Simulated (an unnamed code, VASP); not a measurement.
**One calculation of TiO2, two programs**

```
Ti O
1.0
     5.45287   -0.07204   -0.09687
    -2.78882    4.92084   -0.04378
    -0.10554   -0.11601    6.25130
Ti O
3 6
Direct
  0.45701 0.98916 0.33119
  0.00499 0.49181 0.66629
  0.53644 0.52059 0.00240
  0.40971 0.23178 0.17555
  0.72713 0.17415 0.54199
  0.86723 0.59358 0.88776
  0.28521 0.44241 0.77795
  0.13904 0.74523 0.46131
  0.57324 0.81128 0.15556
```

Change from the starting cell: all atoms moved at random, sigma 0.05 Å a component, cell strained at random, sigma 0.03; relaxed back.

Alike in both runs: functional r2SCAN; k mesh 6 × 6 × 4; occupations gaussian, width 0.05 eV; no spin polarisation.

The unnamed code relaxed the structure, and its values are those at the end. VASP's run is a single point on that final structure, the one shown.

```csv
,VASP,unnamed code
version,VASP 6.6.1,unnamed code
potentials or method,"VASP PAW PBE potentials, release 64 (Ti_sv, O)","scalar-relativistic, plane waves, PAW"
plane-wave cutoff (eV),520,500
valence electrons in the cell,72,72
```

```tsv
	VASP	unnamed code	unnamed code less VASP
gap on the k mesh at the Fermi level (eV)	4.00	4.00	+0.003
least direct gap on the mesh (eV)	4.00	4.01	+0.003
pressure (GPa)	0.5	-0.2	-0.71
rms of the force components (eV/Å)	0.027	0.001	-0.0265
```

VASP's potentials were made for PBE, not for r2SCAN. With one functional, cell and mesh, what is left measures potentials, basis and numerics. The unnamed code's warnings: stress scf threshold loose.

How long it took:

- unnamed code: 139 s of wall time on 2 threads of an Intel Xeon 6975P-C (Granite Rapids), started by `dft run input.yaml --threads 2 --pin off --max-ram 5120MiB --backend cpu --events-out ev --progress --plain --runs-dir out`.

Each time is that of a single run on a host shared with other jobs, which can slow it. The unnamed code's time covers its whole relaxation, of 6 steps. The unnamed code was a development build.
